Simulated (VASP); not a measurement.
# VN2 (I4/mcm) in VASP: notebook

Runs on VN2. Level: PBE. Tasks: single point.

All numbers are computed with VASP 6.6.1; they aren't measurements. Logs are shortened: lines on timing, memory, paths and dates and some standing lists are left out, and cuts for length are marked.

### 1 The cell of the first run

It takes space group I4/mcm (No. 140, tetragonal). Conventional cell: a = 4.301 Å, b = 4.301 Å, c = 4.983 Å, α = 90.00°, β = 90.00°, γ = 90.00°. Within 2.8 Å of V (site symmetry 422) lie 8 N at 2.13 Å and 2 V at 2.49 Å. N (site symmetry m2m) has 1 N at 1.40 Å within 1.9 Å.

### 2 Single point, PBE

The input, INCAR:

```
PREC = Accurate ; ENCUT = 520
EDIFF = 1E-7 ; ISMEAR = 0
SIGMA = 0.1 ; LREAL = F
LASPH = T ; NELM = 60
ALGO = Normal ; ISIF = 2
LWAVE = F ; LCHARG = T
GGA = PE ; LELF = T
LVHAR = T ; NBANDS = 32
```

The input, KPOINTS:

```
Automatic mesh
0
Gamma
  6 6 6
```

The input, POSCAR:

```
VN2
1.0
   -2.1507500000      2.1507500000      2.4913500000
    2.1507500000     -2.1507500000      2.4913500000
    2.1507500000      2.1507500000     -2.4913500000
V N
2 4
Direct
    0.2500000000      0.2500000000      0.0000000000
    0.7500000000      0.7500000000      0.0000000000
    0.1151000000      0.6151000000      0.7302000000
    0.6151000000      0.8849000000      0.5000000000
    0.8849000000      0.3849000000      0.2698000000
    0.3849000000      0.1151000000      0.5000000000
```

Potentials or basis: VASP PAW PBE potentials, release 64 (V_sv, N).

Launch:

```
$ cat potpaw_PBE.64/V_sv/POTCAR potpaw_PBE.64/N/POTCAR > POTCAR
$ mpirun -np 1 vasp_std > vasp.out
```

OUTCAR:

```text
PREC = Accurate
   ENCUT = 520
   EDIFF = 1E-7
   ISMEAR = 0
   LREAL = F
   LASPH = T
   NELM = 60
   ISIF = 2
   GGA = PE

 ion  position               nearest neighbor table
   1  0.250  0.250  0.000-   5 2.13   3 2.13   4 2.13   6 2.13   6 2.13   3 2.13   4 2.13   5 2.13
                             2 2.49   2 2.49
   2  0.750  0.750  0.000-   5 2.13   3 2.13   4 2.13   6 2.13   4 2.13   6 2.13   3 2.13   5 2.13
                             1 2.49   1 2.49
   3  0.115  0.615  0.730-   5 1.40   1 2.13   1 2.13   2 2.13   2 2.13
   4  0.615  0.885  0.500-   6 1.40   2 2.13   1 2.13   2 2.13   1 2.13
   5  0.885  0.385  0.270-   3 1.40   2 2.13   1 2.13   2 2.13   1 2.13
   6  0.385  0.115  0.500-   4 1.40   1 2.13   2 2.13   1 2.13   2 2.13

  LATTYP: Found a body centered tetragonal cell.
 ALAT       =     4.3015000000
 C/A-ratio  =     1.1583633616

  Lattice vectors:

 A1 = (  -2.1507500000,   2.1507500000,   2.4913500000)
 A2 = (   2.1507500000,  -2.1507500000,   2.4913500000)
 A3 = (   2.1507500000,   2.1507500000,  -2.4913500000)

Analysis of symmetry for initial positions (statically):
=====================================================================
 Subroutine PRICEL returns:
 Original cell was already a primitive cell.

 Routine SETGRP: Setting up the symmetry group for a
 body centered tetragonal supercell.

 Subroutine GETGRP returns: Found 16 space group operations
 (whereof  8 operations were pure point group operations)
 out of a pool of 16 trial point group operations.

The static configuration has the point symmetry C_4h.
 The point group associated with its full space group is D_4h.

Analysis of symmetry for dynamics (positions and initial velocities):
=====================================================================
 Subroutine PRICEL returns:
 Original cell was already a primitive cell.

 Routine SETGRP: Setting up the symmetry group for a
 body centered tetragonal supercell.

 Subroutine GETGRP returns: Found 16 space group operations
 (whereof  8 operations were pure point group operations)
 out of a pool of 16 trial point group operations.

The dynamic configuration has the point symmetry C_4h.
 The point group associated with its full space group is D_4h.

 Subroutine INISYM returns: Found 16 space group operations
 (whereof  8 operations are pure point group operations),
 and found     1 'primitive' translations

----------------------------------------------------------------------------------------

                                     Primitive cell

  volume of cell :      46.0972

  direct lattice vectors                    reciprocal lattice vectors
    -2.150750000  2.150750000  2.491350000     0.000000000  0.232477043  0.200694403
     2.150750000 -2.150750000  2.491350000     0.232477043  0.000000000  0.200694403
     2.150750000  2.150750000 -2.491350000     0.232477043  0.232477043  0.000000000

  length of vectors
     3.931701406  3.931701406  3.931701406     0.307121830  0.307121830  0.328772187

  position of ions in fractional coordinates (direct lattice)
     0.250000000  0.250000000  0.000000000
     0.750000000  0.750000000  0.000000000
     0.115100000  0.615100000  0.730200000
     0.615100000  0.884900000  0.500000000
     0.884900000  0.384900000  0.269800000
     0.384900000  0.115100000  0.500000000

  ion indices of the primitive-cell ions
   primitive index   ion index
                 1           1
                 2           2
                 3           3
                 4           4
                 5           5
                 6           6

----------------------------------------------------------------------------------------

 KPOINTS: Automatic mesh

Automatic generation of k-mesh.
 Grid dimensions read from file:
 generate k-points for:    6    6    6

 Generating k-lattice:

  Cartesian coordinates                     Fractional coordinates (reciprocal lattice)
     0.000000000  0.038746174  0.033449067     0.166666667  0.000000000  0.000000000
     0.038746174  0.000000000  0.033449067     0.000000000  0.166666667  0.000000000
     0.038746174  0.038746174  0.000000000     0.000000000  0.000000000  0.166666667

  Length of vectors
     0.051186972  0.051186972  0.054795364

  Shift w.r.t. Gamma in fractional coordinates (k-lattice)
     0.000000000  0.000000000  0.000000000

 Subroutine IBZKPT returns following result:
 ===========================================

 Found     30 irreducible k-points:

 Following reciprocal coordinates:
            Coordinates               Weight
  0.000000  0.000000  0.000000      1.000000
  0.166667 -0.000000  0.000000      8.000000
  0.333333 -0.000000  0.000000      8.000000
  0.500000  0.000000  0.000000      4.000000
  0.166667  0.166667  0.000000      8.000000
  0.333333  0.166667  0.000000     16.000000
[... 16 lines left out ...]
 -0.333333 -0.333333  0.166667      8.000000
 -0.166667 -0.333333  0.166667      8.000000
 [... further k-points ...]
   k-points           NKPTS =     30   k-points in BZ     NKDIM =     30   number of bands    NBANDS=     32
   number of dos      NEDOS =    301   number of ions     NIONS =      6
   total plane-waves  NPLWV =  27000
   dimension x,y,z NGX =    30 NGY =   30 NGZ =   30
   dimension x,y,z NGXF=    60 NGYF=   60 NGZF=   60
   ions per type =               2   4
   NGX,Y,Z   is equivalent  to a cutoff of  12.69, 12.69, 12.69 a.u.
   NGXF,Y,Z  is equivalent  to a cutoff of  25.37, 25.37, 25.37 a.u.
 SYSTEM =  unknown system
   PREC   = accura    normal or accurate (medium, high low for compatibility)
   ISTART =      0    job   : 0-new  1-cont  2-samecut
   ICHARG =      2    charge: 1-file 2-atom 10-const
   ISPIN  =      1    spin polarized calculation?
   LNONCOLLINEAR =      F non collinear calculations
   LSORBIT =      F    spin-orbit coupling
   LASPH  =      T    aspherical Exc in radial PAW
   ENCUT  =  520.0 eV  38.22 Ry    6.18 a.u.   7.31  7.31  7.31*2*pi/ulx,y,z
   NELM   =     60;   NELMIN=  2; NELMDL= -5     # of ELM steps
   EDIFF  = 0.1E-06   stopping-criterion for ELM
   LREAL  =      F    real-space projection
   EDIFFG = 0.1E-05   stopping-criterion for IOM
   NSW    =      0    number of steps for IOM
   IBRION =     -1    ionic relax: 0-MD 1-quasi-New 2-CG
   NFREE  =      0    steps in history (QN), initial steepest desc. (CG)
   ISIF   =      2    stress and relaxation
   ISYM   =      2    0-nonsym 1-usesym 2-fastsym
   POTIM  = 0.5000    time-step for ionic-motion
   TEBEG  =    0.0;   TEEND  =   0.0 temperature during run
   PSTRESS=    0.0 pullay stress
   NELECT =      46.0000    total number of electrons
   NUPDOWN=      -1.0000    fix difference up-down
   EMIN   =  10.00;   EMAX   =-10.00  energy-range for DOS
   EFERMI =   0.00;   METHOD = LEGACY
   ISMEAR =     0;   SIGMA  =   0.10  broadening in eV -4-tet -1-fermi 0-gaus
   EFERMI_NEDOS =   21; number of points for ismear=-14 and -15
   IALGO  =     38    algorithm
   IMIX   =      4    mixing-type and parameters
     AMIX     =   0.40;   BMIX     =  1.00
     AMIX_MAG =   1.60;   BMIX_MAG =  1.00
  volume/ion in A,a.u.               =       7.68        51.85
  Fermi-wavevector in a.u.,A,eV,Ry     =   1.635947  3.091492 36.413581  2.676323
  Thomas-Fermi vector in A             =   2.727335
   LORBIT       =      0    0 simple, 1 ext, 2 COOP (PROOUT), +10 PAW based schemes
   GGA     = PE    functional components
   LHFCALC =     F    Hartree Fock is set to
   AEXX    =    0.0000 exact exchange contribution
   IVDW    =     0    specifies the selected vdW correction
   LEPSILON=     F    determine dielectric tensor
   LRPA    =     F    only Hartree local field effects (RPA)
 non-spin polarized calculation
 Gauss-broadening in eV      SIGMA  =   0.10
  energy-cutoff  :      520.00
  volume of cell :       46.10
 maximum number of plane-waves:      1268
 NGX is ok and might be reduce to    30
   NGX = 15   NGY = 15   NGZ = 15

 number of electron      46.0000009 magnetization

 Free energy of the ion-electron system (eV)
  ---------------------------------------------------
  ext. energy  EPLUGINS =         0.00000000
  ---------------------------------------------------
  free energy    TOTEN  =       -53.34678749 eV

  energy without entropy =      -53.33329556  energy(sigma->0) =      -53.34004153

 E-fermi :  11.4380     XC(G=0): -13.6659

 val. band max:       11.4252518833   @ k =   0.5000   0.5000   0.3333
 cond. band min:      11.4521402820   @ k =   0.5000   0.5000   0.0000
 fundamental gap:      0.0268883988
 Fermi energy:        11.4380290584

 k-point     1 :       0.0000    0.0000    0.0000
  band No.  band energies     occupation
      1     -54.1716      2.00000
      2     -54.0104      2.00000
      3     -28.2550      2.00000
      4     -28.0243      2.00000
      5     -28.0243      2.00000
      6     -28.0143      2.00000
[... 24 lines left out ...]
     31      13.6899      0.00000
     32      15.8830      0.00000

 k-point     2 :       0.1667   -0.0000    0.0000
  band No.  band energies     occupation
      1     -54.1607      2.00000
      2     -54.0210      2.00000
      3     -28.2025      2.00000
      4     -28.0267      2.00000
      5     -28.0257      2.00000
      6     -28.0191      2.00000
[... 24 lines left out ...]
     31      14.0866      0.00000
     32      15.4701      0.00000
[... 733 lines left out ...]
     31      14.4524      0.00000
     32      15.2412      0.00000

 k-point    24 :      -0.1667   -0.3333    0.1667
  band No.  band energies     occupation
      1     -54.1025      2.00000
      2     -54.0785      2.00000
      3     -28.0904      2.00000
      4     -28.0887      2.00000
      5     -27.9680      2.00000
      6     -27.9659      2.00000
[... 24 lines left out ...]
     31      14.5802      0.00000
     32      15.0229      0.00000

 [... further k-points ...]

------------------------ aborting loop because EDIFF is reached ----------------------------------------

  FORCE on cell =-STRESS in cart. coord.  units (eV):
  Direction    XX          YY          ZZ          XY          YZ          ZX
  --------------------------------------------------------------------------------------
  -------------------------------------------------------------------------------------
  Total       -0.1460189     -0.1460189      0.0635731      0.0000000     -0.0000000      0.0000000
  in kB       -5.0751036     -5.0751036      2.2095790      0.0000000     -0.0000000      0.0000000
  external PRESSURE =      -2.6468761 kB  Pullay stress =       0.0000000 kB

 VOLUME and BASIS-vectors are now :
 -----------------------------------------------------------------------------
  energy-cutoff  :      520.00
  volume of cell :       46.10
      direct lattice vectors                 reciprocal lattice vectors
    -2.150750000  2.150750000  2.491350000     0.000000000  0.232477043  0.200694403
     2.150750000 -2.150750000  2.491350000     0.232477043  0.000000000  0.200694403
     2.150750000  2.150750000 -2.491350000     0.232477043  0.232477043  0.000000000

 POSITION                                       TOTAL-FORCE (eV/Angst)
 -----------------------------------------------------------------------------------
      0.00000      0.00000      1.24568         0.000000     -0.000000      0.000000
      0.00000      0.00000      3.73703         0.000000      0.000000      0.000000
      2.64585      0.49510      0.00000        -0.283571     -0.283571     -0.000000
      1.65565      0.49510      2.49135         0.283571     -0.283571     -0.000000
     -0.49510      1.65565      2.49135         0.283571      0.283571      0.000000
      0.49510      1.65565      0.00000        -0.283571      0.283571      0.000000
 -----------------------------------------------------------------------------------
    total drift:                                0.000000      0.000000     -0.000000

  FREE ENERGIE OF THE ION-ELECTRON SYSTEM (eV)
  ---------------------------------------------------
  free  energy   TOTEN  =       -53.3467874941 eV

  energy  without entropy=      -53.3332955642  energy(sigma->0) =      -53.34004153
```

Run time: 28 s. Hardware: 1 thread of Intel Xeon 6975P-C (Granite Rapids), shared host; peak memory 0.18 GiB.

What came out:

| Item | Value |
| --- | --- |
| Free energy | -53.3468 eV |
| Pressure | -0.3 GPa |
| Largest force | 0.401 eV/Å |
| Band gap on the k mesh | zero (band 23 reaches 11.61 eV, above the bottom of band 24 at 11.37 eV) |

Forces on the atoms (eV/Å):
```
V    0.000  0.000  0.000
V    0.000  0.000  0.000
N   -0.284 -0.284  0.000
N    0.284 -0.284  0.000
N    0.284  0.284  0.000
N   -0.284  0.284  0.000
```

Stress tensor (GPa, compression positive):
```
-0.51  0.00  0.00
 0.00 -0.51  0.00
 0.00  0.00  0.22
```

Caveat: the run has no spin polarisation. With open d or f shells a metallic result of PBE can be an artefact of self-interaction; +U or a hybrid may open a gap.

### 3 Single point, PBE

The input, INCAR:

```
PREC = Accurate
ENCUT = 520
EDIFF = 1E-6
ISMEAR = 0
SIGMA = 0.1
LREAL = False
LASPH = True
NELM = 80
ALGO = Normal
ISIF = 2
LWAVE = False
LCHARG = False
GGA = PE
NBANDS = 32
```

The input, KPOINTS:

```
Automatic mesh
0
Gamma
  6 6 6
  0.5 0.5 0.5
```

POSCAR is that of step 2.

Potentials or basis: VASP PAW PBE potentials, release 64 (V_sv, N).

Launch:

```
$ cat potpaw_PBE.64/V_sv/POTCAR potpaw_PBE.64/N/POTCAR > POTCAR
$ mpirun -np 1 vasp_std > vasp.out
```

It took 24 s on 1 thread of Intel Xeon 6975P-C (Granite Rapids), shared host; peak memory 0.17 GiB.

It converged, with:

```yaml
Free_energy: -53.3385 eV
Pressure: -0.2 GPa
Largest_force: 0.367 eV/Å
Band_gap_on_the_k_mesh: zero (band 23 reaches 11.54 eV, above the bottom of band 24 at 11.40 eV)
```

Forces in eV/Å, atoms in the order of the input:
```
V    0.000  0.000  0.000
V    0.000  0.000  0.000
N   -0.259 -0.259  0.000
N    0.259 -0.259  0.000
N    0.259  0.259  0.000
N   -0.259  0.259  0.000
```

Stress tensor (GPa, compression positive):
```
 0.63  0.00  0.00
 0.00  0.63  0.00
 0.00  0.00 -1.98
```

Levels at points of the mesh, in eV from the Fermi level:
```tsv
k point	band 20	band 21	band 22	band 23	band 24	band 25	band 26	band 27
(0.08, 0.08, 0.08)	-3.18	-2.79	-2.39	-2.14	0.67	0.84	0.97	1.09
```

Caveat: the run has no spin polarisation.
